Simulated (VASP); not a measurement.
# BAs in VASP: single point with r2SCAN

Aim: the single point of BAs with r2SCAN.

Program: VASP 6.6.1. These are calculated values, not measurements. Logs are shortened: lines on timing, memory, paths and dates and some standing lists are left out, and cuts for length are marked.

## Step 1: The cell of the first run

The cell holds a slab with vacuum, 12 atoms: a = 3.382 Å, b = 4.782 Å, c = 22.454 Å, α = 90.00°, β = 90.00°, γ = 90.00°.

## Step 2: Single point, r2SCAN

Input file POSCAR:

```
BAs
1.0
    3.3817223139      0.0000000000      0.0000000000
    0.0000000000      4.7824776261      0.0000000000
    0.0000000000      0.0000000000     22.4542574086
B As
6 6
Direct
    0.0000000000      0.0472553007      0.3282847113
    0.5000000000      0.4878620039      0.3862148069
    1.0000000000     -0.0114639399      0.4629596787
    0.5000000000      0.4885364341      0.5370402504
    1.0000000000     -0.0121380744      0.6137851963
    0.5000000000      0.5472559854      0.6717154376
    0.5000000000      0.2554649832      0.3042120873
    0.0000000000      0.7329740462      0.3868988944
    0.5000000000      0.2379063965      0.4617242189
    0.0000000000      0.7379068347      0.5382756001
    0.5000000000      0.2329743177      0.6131011076
    1.0000000000      0.7554657120      0.6957880103
```

Input file INCAR.step1:

```
PREC = Accurate ; ENCUT = 460
ISMEAR = 0 ; SIGMA = 0.03
LREAL = F ; LASPH = T
NELM = 120 ; LDIPOL = T
IDIPOL = 3 ; DIPOL = 0.5 0.5 0.500
NBANDS = 36 ; GGA = PE
ALGO = Normal ; EDIFF = 1E-5
LWAVE = T ; LCHARG = F
GGA_COMPAT = F ; NELMDL = -8
```

Input file INCAR.step2:

```
PREC = Accurate ; ENCUT = 460
EDIFF = 1E-6 ; ISMEAR = 0
SIGMA = 0.03 ; LREAL = F
LASPH = T ; NELM = 120
ALGO = Normal ; ISIF = 2
LWAVE = F ; LCHARG = F
LDIPOL = T ; IDIPOL = 3
DIPOL = 0.5 0.5 0.500 ; METAGGA = R2SCAN
LMIXTAU = T ; NBANDS = 36
ISTART = 1 ; GGA_COMPAT = F
```

Input file KPOINTS:

```
Automatic mesh
0
Gamma
  8 6 1
```

Potentials or basis: VASP PAW PBE potentials, release 64 (B, As).

The run is started by

```bash
$ cat potpaw_PBE.64/B/POTCAR potpaw_PBE.64/As/POTCAR > POTCAR
$ cp INCAR.step1 INCAR
$ mpirun -np 1 vasp_std > vasp.out
$ cp INCAR.step2 INCAR
$ mpirun -np 1 vasp_std > vasp.out
```

OUTCAR:

```text
PREC = Accurate
   ENCUT = 460
   EDIFF = 1E-6
   ISMEAR = 0
   LREAL = F
   LASPH = T
   NELM = 120
   ISIF = 2
   METAGGA = R2SCAN
   ISTART = 1

 ion  position               nearest neighbor table
   1  0.000  0.047  0.328-   8 2.00   7 2.04   7 2.04
   2  0.500  0.488  0.386-   8 2.06   8 2.06   9 2.07   7 2.15
   3  0.000  0.989  0.463-   9 2.07   9 2.07  10 2.07   8 2.10
   4  0.500  0.489  0.537-  10 2.07  10 2.07   9 2.07  11 2.10
   5  0.000  0.988  0.614-  11 2.06  11 2.06  10 2.07  12 2.15
   6  0.500  0.547  0.672-  11 2.00  12 2.04  12 2.04
   7  0.500  0.255  0.304-   1 2.04   1 2.04   2 2.15
   8  0.000  0.733  0.387-   1 2.00   2 2.06   2 2.06   3 2.10
   9  0.500  0.238  0.462-   3 2.07   3 2.07   4 2.07   2 2.07
  10  0.000  0.738  0.538-   4 2.07   4 2.07   3 2.07   5 2.07
  11  0.500  0.233  0.613-   6 2.00   5 2.06   5 2.06   4 2.10
  12  0.000  0.755  0.696-   6 2.04   6 2.04   5 2.15

  LATTYP: Found a simple orthorhombic cell.
 ALAT       =     3.3817223139
 B/A-ratio  =     1.4142135818
 C/A-ratio  =     6.6398879992

  Lattice vectors:

 A1 = (   3.3817223139,   0.0000000000,   0.0000000000)
 A2 = (   0.0000000000,   4.7824776261,   0.0000000000)
 A3 = (   0.0000000000,   0.0000000000,  22.4542574086)

Analysis of symmetry for initial positions (statically):
=====================================================================
 Subroutine PRICEL returns:
 Original cell was already a primitive cell.

 Routine SETGRP: Setting up the symmetry group for a
 simple orthorhombic supercell.

 Subroutine GETGRP returns: Found  4 space group operations
 (whereof  2 operations were pure point group operations)
 out of a pool of  8 trial point group operations.

The static configuration has the point symmetry C_1h.
 The point group associated with its full space group is C_2v.

Analysis of symmetry for dynamics (positions and initial velocities):
=====================================================================
 Subroutine PRICEL returns:
 Original cell was already a primitive cell.

 Routine SETGRP: Setting up the symmetry group for a
 simple orthorhombic supercell.

 Subroutine GETGRP returns: Found  4 space group operations
 (whereof  2 operations were pure point group operations)
 out of a pool of  8 trial point group operations.

The dynamic configuration has the point symmetry C_1h.
 The point group associated with its full space group is C_2v.

 Subroutine INISYM returns: Found  4 space group operations
 (whereof  2 operations are pure point group operations),
 and found     1 'primitive' translations

----------------------------------------------------------------------------------------

                                     Primitive cell

  volume of cell :     363.1530

  direct lattice vectors                    reciprocal lattice vectors
     3.381722314  0.000000000  0.000000000     0.295707307  0.000000000  0.000000000
     0.000000000  4.782477626  0.000000000     0.000000000  0.209096639  0.000000000
     0.000000000  0.000000000 22.454257409     0.000000000  0.000000000  0.044534984

  length of vectors
     3.381722314  4.782477626 22.454257409     0.295707307  0.209096639  0.044534984

  position of ions in fractional coordinates (direct lattice)
     0.000000000  0.047255301  0.328284711
     0.500000000  0.487862004  0.386214807
     0.000000000  0.988536060  0.462959679
     0.500000000  0.488536434  0.537040250
     0.000000000  0.987861926  0.613785196
     0.500000000  0.547255985  0.671715438
     0.500000000  0.255464983  0.304212087
     0.000000000  0.732974046  0.386898894
     0.500000000  0.237906397  0.461724219
     0.000000000  0.737906835  0.538275600
     0.500000000  0.232974318  0.613101108
     0.000000000  0.755465712  0.695788010

  ion indices of the primitive-cell ions
   primitive index   ion index
                 1           1
                 2           2
                 3           3
                 4           4
                 5           5
                 6           6
                 7           7
                 8           8
                 9           9
                10          10
                11          11
                12          12

----------------------------------------------------------------------------------------

 KPOINTS: Automatic mesh

Automatic generation of k-mesh.
 Grid dimensions read from file:
 generate k-points for:    8    6    1

 Generating k-lattice:

  Cartesian coordinates                     Fractional coordinates (reciprocal lattice)
     0.036963413  0.000000000  0.000000000     0.125000000  0.000000000  0.000000000
     0.000000000  0.034849440  0.000000000     0.000000000  0.166666667  0.000000000
     0.000000000  0.000000000  0.044534984     0.000000000  0.000000000  1.000000000

  Length of vectors
     0.036963413  0.034849440  0.044534984

  Shift w.r.t. Gamma in fractional coordinates (k-lattice)
     0.000000000  0.000000000  0.000000000

 Subroutine IBZKPT returns following result:
 ===========================================

 Found     20 irreducible k-points:

 Following reciprocal coordinates:
            Coordinates               Weight
  0.000000  0.000000  0.000000      1.000000
  0.125000  0.000000  0.000000      2.000000
  0.250000  0.000000  0.000000      2.000000
  0.375000  0.000000  0.000000      2.000000
  0.500000  0.000000  0.000000      1.000000
  0.000000  0.166667  0.000000      2.000000
[... 12 lines left out ...]
  0.375000  0.500000  0.000000      2.000000
  0.500000  0.500000  0.000000      1.000000
   k-points           NKPTS =     20   k-points in BZ     NKDIM =     20   number of bands    NBANDS=     36
   number of dos      NEDOS =    301   number of ions     NIONS =     12
   total plane-waves  NPLWV = 138240
   dimension x,y,z NGX =    24 NGY =   36 NGZ =  160
   dimension x,y,z NGXF=    48 NGYF=   72 NGZF=  320
   ions per type =               6   6
   NGX,Y,Z   is equivalent  to a cutoff of  11.80, 12.51, 11.85 a.u.
   NGXF,Y,Z  is equivalent  to a cutoff of  23.60, 25.03, 23.69 a.u.
 SYSTEM =  unknown system
   PREC   = accura    normal or accurate (medium, high low for compatibility)
   ISTART =      1    job   : 0-new  1-cont  2-samecut
   ICHARG =      0    charge: 1-file 2-atom 10-const
   ISPIN  =      1    spin polarized calculation?
   LNONCOLLINEAR =      F non collinear calculations
   LSORBIT =      F    spin-orbit coupling
   LASPH  =      T    aspherical Exc in radial PAW
   ENCUT  =  460.0 eV  33.81 Ry    5.81 a.u.   5.91  8.36 39.27*2*pi/ulx,y,z
   NELM   =    120;   NELMIN=  2; NELMDL=  0     # of ELM steps
   EDIFF  = 0.1E-05   stopping-criterion for ELM
   LREAL  =      F    real-space projection
   EDIFFG = 0.1E-04   stopping-criterion for IOM
   NSW    =      0    number of steps for IOM
   IBRION =     -1    ionic relax: 0-MD 1-quasi-New 2-CG
   NFREE  =      0    steps in history (QN), initial steepest desc. (CG)
   ISIF   =      2    stress and relaxation
   ISYM   =      2    0-nonsym 1-usesym 2-fastsym
   POTIM  = 0.5000    time-step for ionic-motion
   TEBEG  =    0.0;   TEEND  =   0.0 temperature during run
   PSTRESS=    0.0 pullay stress
   NELECT =      48.0000    total number of electrons
   NUPDOWN=      -1.0000    fix difference up-down
   EMIN   =  10.00;   EMAX   =-10.00  energy-range for DOS
   EFERMI =   0.00;   METHOD = LEGACY
   ISMEAR =     0;   SIGMA  =   0.03  broadening in eV -4-tet -1-fermi 0-gaus
   EFERMI_NEDOS =   21; number of points for ismear=-14 and -15
   IALGO  =     38    algorithm
   IMIX   =      4    mixing-type and parameters
     AMIX     =   0.40;   BMIX     =  1.00
     AMIX_MAG =   1.60;   BMIX_MAG =  1.00
  volume/ion in A,a.u.               =      30.26       204.22
  Fermi-wavevector in a.u.,A,eV,Ry     =   0.833922  1.575884  9.461842  0.695426
  Thomas-Fermi vector in A             =   1.947227
   LORBIT       =      0    0 simple, 1 ext, 2 COOP (PROOUT), +10 PAW based schemes
   METAGGA = R2SCAN    functional components
   LHFCALC =     F    Hartree Fock is set to
   AEXX    =    0.0000 exact exchange contribution
   IVDW    =     0    specifies the selected vdW correction
   LEPSILON=     F    determine dielectric tensor
   LRPA    =     F    only Hartree local field effects (RPA)
 non-spin polarized calculation
 Gauss-broadening in eV      SIGMA  =   0.03
  energy-cutoff  :      460.00
  volume of cell :      363.15
 maximum number of plane-waves:      8198
 NGX is ok and might be reduce to    24
   NGX = 11   NGY = 17   NGZ = 79

 number of electron      47.9999999 magnetization

 dipolmoment           0.000000      0.000000      0.000093 electrons x Angstroem

 Free energy of the ion-electron system (eV)
  ---------------------------------------------------
  ext. energy  EPLUGINS =         0.00000000
  ---------------------------------------------------
  free energy    TOTEN  =      -130.31357610 eV

  energy without entropy =     -130.31357610  energy(sigma->0) =     -130.31357610

 E-fermi :  -0.2040     XC(G=0):  -5.6466

 val. band max:       -0.3752378387   @ k =   0.0000   0.0000   0.0000
 cond. band min:       0.2787299549   @ k =   0.5000   0.0000   0.0000
 fundamental gap:      0.6539677936
 Fermi energy:        -0.2040219953

 k-point     1 :       0.0000    0.0000    0.0000
  band No.  band energies     occupation
      1     -15.9922      2.00000
      2     -15.1523      2.00000
      3     -13.8589      2.00000
      4     -12.5636      2.00000
      5     -11.7971      2.00000
      6     -11.7331      2.00000
[... 28 lines left out ...]
     35       4.5272      0.00000
     36       4.6756      0.00000

 k-point     2 :       0.1250    0.0000    0.0000
  band No.  band energies     occupation
      1     -15.8136      2.00000
      2     -14.9763      2.00000
      3     -13.6877      2.00000
      4     -12.4061      2.00000
      5     -11.6803      2.00000
      6     -11.6727      2.00000
[... 28 lines left out ...]
     35       5.1480      0.00000
     36       5.2994      0.00000

 k-point     3 :       0.2500    0.0000    0.0000
  band No.  band energies     occupation
      1     -15.2861      2.00000
      2     -14.4585      2.00000
      3     -13.1917      2.00000
      4     -12.0021      2.00000
      5     -11.6383      2.00000
      6     -11.4411      2.00000
[... 28 lines left out ...]
     35       5.6330      0.00000
     36       5.6633      0.00000
[... 586 lines left out ...]
 k-point    19 :       0.3750    0.5000    0.0000
  band No.  band energies     occupation
      1     -13.3781      2.00000
      2     -13.3779      2.00000
      3     -12.6899      2.00000
      4     -12.6897      2.00000
      5     -11.6537      2.00000
      6     -11.6529      2.00000
[... 28 lines left out ...]
     35       5.6759      0.00000
     36       5.6761      0.00000

 k-point    20 :       0.5000    0.5000    0.0000
  band No.  band energies     occupation
      1     -13.0199      2.00000
      2     -13.0197      2.00000
      3     -12.3258      2.00000
      4     -12.3256      2.00000
      5     -11.2263      2.00000
      6     -11.2255      2.00000
[... 28 lines left out ...]
     35       5.4694      0.00000
     36       5.4696      0.00000

------------------------ aborting loop because EDIFF is reached ----------------------------------------

 vacuum level on the upper side and lower side of the slab       (xc-potential included)         0.039         0.038

  FORCE on cell =-STRESS in cart. coord.  units (eV):
  Direction    XX          YY          ZZ          XY          YZ          ZX
  --------------------------------------------------------------------------------------
  -------------------------------------------------------------------------------------
  Total       -2.0379789      1.3029832      0.3033025      0.0000000      0.0000000      0.0000000
  in kB       -8.9912626      5.7485700      1.3381257      0.0000000      0.0000000      0.0000000
  external PRESSURE =      -0.6348556 kB  Pullay stress =       0.0000000 kB

 VOLUME and BASIS-vectors are now :
 -----------------------------------------------------------------------------
  energy-cutoff  :      460.00
  volume of cell :      363.15
      direct lattice vectors                 reciprocal lattice vectors
     3.381722314  0.000000000  0.000000000     0.295707307  0.000000000  0.000000000
     0.000000000  4.782477626  0.000000000     0.000000000  0.209096639  0.000000000
     0.000000000  0.000000000 22.454257409     0.000000000  0.000000000  0.044534984

 POSITION                                       TOTAL-FORCE (eV/Angst)
 -----------------------------------------------------------------------------------
      0.00000      0.22600      7.37139         0.000000     -0.010581      0.003100
      1.69086      2.33319      8.67217         0.000000     -0.003322     -0.002270
      0.00000      4.72765     10.39542         0.000000     -0.001877     -0.001585
      1.69086      2.33641     12.05884         0.000000     -0.001877      0.001585
      0.00000      4.72443     13.78209         0.000000     -0.003322      0.002270
      1.69086      2.61724     15.08287         0.000000     -0.010581     -0.003100
      1.69086      1.22176      6.83086         0.000000      0.024208     -0.039917
      0.00000      3.50543      8.68753         0.000000     -0.011004     -0.001597
      1.69086      1.13778     10.36767         0.000000      0.002576     -0.000936
      0.00000      3.52902     12.08658         0.000000      0.002576      0.000936
      1.69086      1.11419     13.76673         0.000000     -0.011004      0.001597
      0.00000      3.61300     15.62340         0.000000      0.024208      0.039917
 -----------------------------------------------------------------------------------
    total drift:                                0.000000      0.002137      0.007841

  FREE ENERGIE OF THE ION-ELECTRON SYSTEM (eV)
  ---------------------------------------------------
  free  energy   TOTEN  =      -130.3135760990 eV

  energy  without entropy=     -130.3135760990  energy(sigma->0) =     -130.31357610

 vacuum level on the upper side and lower side of the slab         5.030         5.029
```

Run time: 28 min. Hardware: 1 thread of Oxide Virtual Turin-like, shared host; peak memory 0.47 GiB.

What came out:

```
Free energy            : -130.3136 eV
Largest force          : 0.047 eV/Å
Band gap on the k mesh : 0.65 eV (least direct gap 1.88 eV)
```

Forces on the atoms (eV/Å):
```
B    0.000 -0.011  0.003
B    0.000 -0.003 -0.002
B    0.000 -0.002 -0.002
B    0.000 -0.002  0.002
B    0.000 -0.003  0.002
B    0.000 -0.011 -0.003
As   0.000  0.024 -0.040
As   0.000 -0.011 -0.002
As   0.000  0.003 -0.001
As   0.000  0.003  0.001
As   0.000 -0.011  0.002
As   0.000  0.024  0.040
```

Levels at points of the mesh, in eV from the valence-band top:
| k point | band 22 | band 23 | band 24 | band 25 | band 26 | band 27 |
| --- | --- | --- | --- | --- | --- | --- |
| (0.00, 0.00, 0.00) | -0.44 | -0.16 | 0.00 | 1.99 | 2.06 | 2.34 |
| (0.50, 0.00, 0.00) | -2.66 | -1.23 | -1.23 | 0.65 | 0.65 | 2.35 |
| (0.00, 0.50, 0.00) | -1.68 | -0.96 | -0.96 | 1.34 | 1.35 | 3.22 |
| (0.50, 0.50, 0.00) | -1.87 | -1.00 | -1.00 | 1.48 | 1.48 | 4.09 |

Caveat: semilocal functionals underestimate gaps, and a narrow one can read as zero; the PAW data sets were made with another functional, which shifts forces and pressure a little.
